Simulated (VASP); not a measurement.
Ag:

```xyz
2
Lattice="0.0000 2.7140 2.7140 2.7140 0.0000 2.7140 2.7140 2.7140 0.0000" Properties=species:S:1:pos:R:3 pbc="T T T"
Ag   -0.6785   -0.6785   -0.6785
Ag    0.6785    0.6785    0.6785
```

This isn't the form of Ag at room conditions, which is fcc.

| Item | Value |
| --- | --- |
| Program | VASP 6.6.1 |
| Task | relaxation of cell and atoms |
| Functional | LDA |
| Potentials or basis | VASP PAW LDA potentials, release 64 (Ag) |
| Cutoff | 500 eV |
| k mesh | 13 × 13 × 13 |
| Occupations | fermi-dirac, width 0.05 eV |
| Spin | no spin polarisation |

At the start: pressure 28.3 GPa; volume 19.99 Å³/atom.

Q: Where does the relaxation end?

A: Over 3 steps the energy falls by 406.6 meV/atom and the volume is 26.04 Å³/atom (+30.3 %); space group Fd-3m (No. 227, to 0.1 Å) before and after.

Step by step:
| step | energy change (eV) | largest force (eV/Å) | pressure (GPa) | volume (Å³) |
| --- | --- | --- | --- | --- |
| 1 | 0.0000 | 0.0000 | 28.29 | 39.98 |
| 2 | -0.5144 | 0.0000 | -6.38 | 64.07 |
| 3 | -0.8133 | 0.0000 | -0.02 | 52.08 |

Final structure:
```yaml
crystal:
  lattice:
    - [0.00000, 2.96409, 2.96409]
    - [2.96409, 0.00000, 2.96409]
    - [2.96409, 2.96409, 0.00000]
  atoms:
    - { symbol: Ag, position: [0.87500, 0.87500, 0.87500] }
    - { symbol: Ag, position: [0.12500, 0.12500, 0.12500] }
```

Caveat: the volume moved by over 15 % at a fixed basis, so the end points are rough.

The LDA cell relaxation behind this (2 atoms in its input) took 97 s of wall time on one MPI rank of Intel Xeon (Emerald Rapids). Command: `mpirun -np 1 vasp_std > vasp.out`. The host was shared, so the time is rough.
